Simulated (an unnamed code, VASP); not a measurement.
# Two plane-wave programs on Se

The input POSCAR:

```
Se
1.0
    6.7050414476      0.0000000000      0.0000000000
   -3.3525207238      5.8067362271      0.0000000000
    0.0000000000      0.0000000000      2.4438881259
Se
3
Direct
    1.0000000000      0.0000000000      0.0000000000
    0.3333333333      0.6666666667      0.5000000000
    0.6666666667      0.3333333333      0.5000000000
```

The input INCAR.step1:

```
PREC = Accurate
ENCUT = 520
ISMEAR = -1
SIGMA = 0.1
LREAL = False
LASPH = True
NELM = 60
NBANDS = 16
GGA = PE
ALGO = Normal
EDIFF = 1E-4
LWAVE = True
LCHARG = False
```

The input INCAR.step2:

```
PREC = Accurate
ENCUT = 520
EDIFF = 1E-6
ISMEAR = -1
SIGMA = 0.1
LREAL = False
LASPH = True
NELM = 60
ALGO = Normal
ISIF = 2
LWAVE = False
LCHARG = False
METAGGA = R2SCAN
LMIXTAU = True
NBANDS = 16
ISTART = 1
```

Contents of KPOINTS:

```
regular mesh
0
Gamma
  7 7 15
```

Input for the unnamed code:

```yaml
crystal:
  lattice:
    - [6.7050414476, 0.0, 0.0]
    - [-3.3525207238, 5.8067362271, 0.0]
    - [0.0, 0.0, 2.4438881259]
  atoms:
    - { symbol: Se, position: [1.0, 0.0, 0.0] }
    - { symbol: Se, position: [0.3333333333, 0.6666666667, 0.5] }
    - { symbol: Se, position: [0.6666666667, 0.3333333333, 0.5] }
hamiltonian:
  xc: r2scan
  pseudopotentials:
    kind: paw
    paw:
      Se: "pseudopotentials/Se.paw"
basis:
  ecutwfc: 500
  fft_grid_basis: typed
kpoints:
  mp_grid: { grid: [7, 7, 15], shift: [0, 0, 0] }
magnetization:
  spin_polarized: false
scf:
  occupations: { method: fermi_dirac, width: 0.1 }
  lower_state_search: "off"
output:
  stress: true
```

Alike in both runs: task single point; functional r2SCAN; k mesh 7 × 7 × 15; occupations fermi-dirac, width 0.1 eV; no spin polarisation.

|  | VASP | unnamed code |
| --- | --- | --- |
| version | VASP 6.6.1 | unnamed code |
| potentials or method | VASP PAW PBE potentials, release 64 (Se) | plane waves (500 eV) with PAW, scalar-relativistic |
| plane-wave cutoff (eV) | 520 | 500 |
| valence electrons in the cell | 18 | 48 |

|  | VASP | unnamed code | unnamed code less VASP |
| --- | --- | --- | --- |
| pressure (GPa) | -2.1 | -2.1 | +0.04 |
| traceless stress, the component that is largest in VASP (GPa) | -3.27 | -3.23 | +0.048 |

VASP's potentials were made for PBE, not for r2SCAN. VASP's potentials hold 18 valence electrons a cell and the unnamed code's 48, so a difference there can come from the potentials and not from the codes.

Cost of the runs:

- unnamed code: 28 s of wall time on 1 thread of an Intel Xeon Platinum 8259CL (Skylake/Cascade Lake), started by `dft run input.yaml --threads 1 --pin off --max-ram 3584MiB --backend cpu --events-out ev --progress --plain --runs-dir out`.

Each run was timed once on a shared host, so it is rough. A time includes anything else that the run computed. The unnamed code was a development build.
